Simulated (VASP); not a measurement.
# Zr (Fd-3m) in VASP: further runs

Zr is run at these levels: PBE; tasks: electric field gradients.

Everything below comes from runs of VASP 6.6.1. Logs are shortened: lines on timing, memory, paths and dates and some standing lists are left out, and cuts for length are marked.

## (1) The cell of the first run

Symmetry: Fd-3m, No. 227, cubic system. The conventional cell has a = 6.319 Å, b = 6.319 Å, c = 6.319 Å, α = 90.00°, β = 90.00°, γ = 90.00°. Zr (site symmetry -43m) has 4 Zr at 2.74 Å within 3.6 Å.

## (2) Electric field gradients, PBE (volume scaled by 1.02)

The input, INCAR:

```
ALGO = Normal
EDIFF = 1E-8
ENCUT = 520
GGA = PE
ISIF = 2
ISMEAR = -1
LASPH = True
LCHARG = False
LEFG = True
LREAL = False
LWAVE = False
NBANDS = 19
NELM = 80
PREC = Accurate
SIGMA = 0.05
```

The input, KPOINTS:

```
k-points
0
Gamma
  10 10 10
```

The input, POSCAR:

```
Zr
1.0
    0.0000000000      3.1594359006      3.1594359006
    3.1594359006      0.0000000000      3.1594359006
    3.1594359006      3.1594359006      0.0000000000
Zr
2
Direct
    0.0000000000      0.0000000000      0.0000000000
    0.2500000000      0.2500000000      0.2500000000
```

Potentials or basis: VASP PAW PBE potentials, release 64 (Zr_sv).

Launch:

```console
$ cat potpaw_PBE.64/Zr_sv/POTCAR > POTCAR
$ mpirun -np 1 vasp_std > vasp.out
```

OUTCAR:

```text
EDIFF = 1E-8
   ENCUT = 520
   GGA = PE
   ISIF = 2
   ISMEAR = -1
   LASPH = True
   LREAL = False
   NELM = 80
   PREC = Accurate

 ion  position               nearest neighbor table
   1  0.000  0.000  0.000-   2 2.74   2 2.74   2 2.74   2 2.74
   2  0.250  0.250  0.250-   1 2.74   1 2.74   1 2.74   1 2.74

  LATTYP: Found a face centered cubic cell.
 ALAT       =     6.3188718012

  Lattice vectors:

 A1 = (   0.0000000000,   3.1594359006,   3.1594359006)
 A2 = (   3.1594359006,   0.0000000000,   3.1594359006)
 A3 = (   3.1594359006,   3.1594359006,   0.0000000000)

Analysis of symmetry for initial positions (statically):
=====================================================================
 Subroutine PRICEL returns:
 Original cell was already a primitive cell.

 Routine SETGRP: Setting up the symmetry group for a
 face centered cubic supercell.

 Subroutine GETGRP returns: Found 48 space group operations
 (whereof 24 operations were pure point group operations)
 out of a pool of 48 trial point group operations.

The static configuration has the point symmetry T_d .
 The point group associated with its full space group is O_h .

Analysis of symmetry for dynamics (positions and initial velocities):
=====================================================================
 Subroutine PRICEL returns:
 Original cell was already a primitive cell.

 Routine SETGRP: Setting up the symmetry group for a
 face centered cubic supercell.

 Subroutine GETGRP returns: Found 48 space group operations
 (whereof 24 operations were pure point group operations)
 out of a pool of 48 trial point group operations.

The dynamic configuration has the point symmetry T_d .
 The point group associated with its full space group is O_h .

 Subroutine INISYM returns: Found 48 space group operations
 (whereof 24 operations are pure point group operations),
 and found     1 'primitive' translations

----------------------------------------------------------------------------------------

                                     Primitive cell

  volume of cell :      63.0752

  direct lattice vectors                    reciprocal lattice vectors
     0.000000000  3.159435901  3.159435901    -0.158256099  0.158256099  0.158256099
     3.159435901  0.000000000  3.159435901     0.158256099 -0.158256099  0.158256099
     3.159435901  3.159435901  0.000000000     0.158256099  0.158256099 -0.158256099

  length of vectors
     4.468117100  4.468117100  4.468117100     0.274107604  0.274107604  0.274107604

  position of ions in fractional coordinates (direct lattice)
     0.000000000  0.000000000  0.000000000
     0.250000000  0.250000000  0.250000000

  ion indices of the primitive-cell ions
   primitive index   ion index
                 1           1
                 2           2

----------------------------------------------------------------------------------------

 KPOINTS: k-points

Automatic generation of k-mesh.
 Grid dimensions read from file:
 generate k-points for:   10   10   10

 Generating k-lattice:

  Cartesian coordinates                     Fractional coordinates (reciprocal lattice)
    -0.015825610  0.015825610  0.015825610     0.100000000  0.000000000  0.000000000
     0.015825610 -0.015825610  0.015825610     0.000000000  0.100000000  0.000000000
     0.015825610  0.015825610 -0.015825610     0.000000000  0.000000000  0.100000000

  Length of vectors
     0.027410760  0.027410760  0.027410760

  Shift w.r.t. Gamma in fractional coordinates (k-lattice)
     0.000000000  0.000000000  0.000000000

 Subroutine IBZKPT returns following result:
 ===========================================

 Found     47 irreducible k-points:

 Following reciprocal coordinates:
            Coordinates               Weight
  0.000000  0.000000  0.000000      1.000000
  0.100000  0.000000  0.000000      8.000000
  0.200000  0.000000  0.000000      8.000000
  0.300000  0.000000  0.000000      8.000000
  0.400000  0.000000  0.000000      8.000000
  0.500000  0.000000  0.000000      4.000000
[... 16 lines left out ...]
  0.300000  0.300000  0.000000      6.000000
  0.400000  0.300000  0.000000     24.000000
 [... further k-points ...]
   k-points           NKPTS =     47   k-points in BZ     NKDIM =     47   number of bands    NBANDS=     19
   number of dos      NEDOS =    301   number of ions     NIONS =      2
   total plane-waves  NPLWV =  46656
   dimension x,y,z NGX =    36 NGY =   36 NGZ =   36
   dimension x,y,z NGXF=    72 NGYF=   72 NGZF=   72
   ions per type =               2
   NGX,Y,Z   is equivalent  to a cutoff of  13.39, 13.39, 13.39 a.u.
   NGXF,Y,Z  is equivalent  to a cutoff of  26.79, 26.79, 26.79 a.u.
 SYSTEM =  unknown system
   PREC   = accura    normal or accurate (medium, high low for compatibility)
   ISTART =      0    job   : 0-new  1-cont  2-samecut
   ICHARG =      2    charge: 1-file 2-atom 10-const
   ISPIN  =      1    spin polarized calculation?
   LNONCOLLINEAR =      F non collinear calculations
   LSORBIT =      F    spin-orbit coupling
   LASPH  =      T    aspherical Exc in radial PAW
   ENCUT  =  520.0 eV  38.22 Ry    6.18 a.u.   8.31  8.31  8.31*2*pi/ulx,y,z
   NELM   =     80;   NELMIN=  2; NELMDL= -5     # of ELM steps
   EDIFF  = 0.1E-07   stopping-criterion for ELM
   LREAL  =      F    real-space projection
   EDIFFG = 0.1E-06   stopping-criterion for IOM
   NSW    =      0    number of steps for IOM
   IBRION =     -1    ionic relax: 0-MD 1-quasi-New 2-CG
   NFREE  =      0    steps in history (QN), initial steepest desc. (CG)
   ISIF   =      2    stress and relaxation
   ISYM   =      2    0-nonsym 1-usesym 2-fastsym
   POTIM  = 0.5000    time-step for ionic-motion
   TEBEG  =    0.0;   TEEND  =   0.0 temperature during run
   PSTRESS=    0.0 pullay stress
   NELECT =      24.0000    total number of electrons
   NUPDOWN=      -1.0000    fix difference up-down
   EMIN   =  10.00;   EMAX   =-10.00  energy-range for DOS
   EFERMI =   0.00;   METHOD = LEGACY
   ISMEAR =    -1;   SIGMA  =   0.05  broadening in eV -4-tet -1-fermi 0-gaus
   EFERMI_NEDOS =   21; number of points for ismear=-14 and -15
   IALGO  =     38    algorithm
   IMIX   =      4    mixing-type and parameters
     AMIX     =   0.40;   BMIX     =  1.00
     AMIX_MAG =   1.60;   BMIX_MAG =  1.00
  volume/ion in A,a.u.               =      31.54       212.83
  Fermi-wavevector in a.u.,A,eV,Ry     =   1.186294  2.241771 19.147393  1.407294
  Thomas-Fermi vector in A             =   2.322470
   LORBIT       =      0    0 simple, 1 ext, 2 COOP (PROOUT), +10 PAW based schemes
   GGA     = PE    functional components
   LHFCALC =     F    Hartree Fock is set to
   AEXX    =    0.0000 exact exchange contribution
   IVDW    =     0    specifies the selected vdW correction
   LEPSILON=     F    determine dielectric tensor
   LRPA    =     F    only Hartree local field effects (RPA)
 non-spin polarized calculation
  energy-cutoff  :      520.00
  volume of cell :       63.08
 maximum number of plane-waves:      1724
 NGX is ok and might be reduce to    36
   NGX = 17   NGY = 17   NGZ = 17

 number of electron      24.0000000 magnetization

 Free energy of the ion-electron system (eV)
  ---------------------------------------------------
  ext. energy  EPLUGINS =         0.00000000
  ---------------------------------------------------
  free energy    TOTEN  =       -12.24943270 eV

  energy without entropy =      -12.20665955  energy(sigma->0) =      -12.22804612

 E-fermi :   5.4224     XC(G=0):  -9.4510

 val. band max:        5.4133276222   @ k =   0.0000   0.0000   0.0000
 cond. band min:       5.4227254613   @ k =   0.4000   0.2000   0.0000
 fundamental gap:      0.0093978392
 Fermi energy:         5.4223511896

 k-point     1 :       0.0000    0.0000    0.0000
  band No.  band energies     occupation
      1     -43.4867      2.00000
      2     -42.9576      2.00000
      3     -21.8142      2.00000
      4     -21.8142      2.00000
      5     -21.8142      2.00000
      6     -20.8784      2.00000
[... 11 lines left out ...]
     18      10.7553      0.00000
     19      10.7553      0.00000
[... 485 lines left out ...]
 k-point    24 :       0.4000    0.3000    0.0000
  band No.  band energies     occupation
      1     -43.3428      2.00000
      2     -43.1083      2.00000
      3     -22.0019      2.00000
      4     -21.9926      2.00000
      5     -21.5691      2.00000
      6     -21.1369      2.00000
[... 11 lines left out ...]
     18       8.8362      0.00000
     19      10.7712      0.00000

 [... further k-points ...]

------------------------ aborting loop because EDIFF is reached ----------------------------------------

  FORCE on cell =-STRESS in cart. coord.  units (eV):
  Direction    XX          YY          ZZ          XY          YZ          ZX
  --------------------------------------------------------------------------------------
  -------------------------------------------------------------------------------------
  Total       -0.2618920     -0.2618920     -0.2618920     -0.0000000     -0.0000000     -0.0000000
  in kB       -6.6523352     -6.6523352     -6.6523352     -0.0000000     -0.0000000     -0.0000000
  external PRESSURE =      -6.6523352 kB  Pullay stress =       0.0000000 kB

 VOLUME and BASIS-vectors are now :
 -----------------------------------------------------------------------------
  energy-cutoff  :      520.00
  volume of cell :       63.08
      direct lattice vectors                 reciprocal lattice vectors
     0.000000000  3.159435901  3.159435901    -0.158256099  0.158256099  0.158256099
     3.159435901  0.000000000  3.159435901     0.158256099 -0.158256099  0.158256099
     3.159435901  3.159435901  0.000000000     0.158256099  0.158256099 -0.158256099

 POSITION                                       TOTAL-FORCE (eV/Angst)
 -----------------------------------------------------------------------------------
      0.00000      0.00000      0.00000        -0.000000     -0.000000     -0.000000
      1.57972      1.57972      1.57972         0.000000      0.000000      0.000000
 -----------------------------------------------------------------------------------
    total drift:                                0.000000      0.000000      0.000000

  FREE ENERGIE OF THE ION-ELECTRON SYSTEM (eV)
  ---------------------------------------------------
  free  energy   TOTEN  =       -12.2494326987 eV

  energy  without entropy=      -12.2066595508  energy(sigma->0) =      -12.22804612

 Electric field gradients (V/A^2)
---------------------------------------------------------------------
 ion       V_xx      V_yy      V_zz      V_xy      V_xz      V_yz
---------------------------------------------------------------------
   1      -0.000     0.000     0.000    -0.000    -0.000    -0.000
   2      -0.000     0.000     0.000    -0.000    -0.000    -0.000
---------------------------------------------------------------------

 Electric field gradients after diagonalization (V/A^2)
 (convention: |V_zz| > |V_xx| > |V_yy|)
----------------------------------------------------------------------
 ion       V_xx      V_yy      V_zz     asymmetry (V_yy - V_xx)/ V_zz
----------------------------------------------------------------------
   1       0.000     0.000    -0.000       0.000
   2       0.000     0.000    -0.000       0.000
----------------------------------------------------------------------

           NMR quadrupolar parameters

 Cq : quadrupolar parameter    Cq=e*Q*V_zz/h
 eta: asymmetry parameters     (V_yy - V_xx)/ V_zz
 Q  : nuclear electric quadrupole moment in mb (millibarn)
----------------------------------------------------------------------
 ion       Cq(MHz)       eta       Q (mb)
----------------------------------------------------------------------
   1      -0.000       0.000       1.000
   2      -0.000       0.000       1.000
----------------------------------------------------------------------
```

It took 76 s on 1 thread of Intel Xeon 6975P-C, shared host; peak memory 0.22 GiB.

What came out:

* Free energy: -12.2494 eV
* Pressure: -0.7 GPa
* Band gap on the k mesh: zero (band 12 reaches 5.48 eV, above the bottom of band 13 at 5.29 eV)

Caveat: without QUAD_EFG the Cq values of the log hold for a quadrupole moment of 1 mb, not for the nuclei.

(Continued in part 2 of 2.)
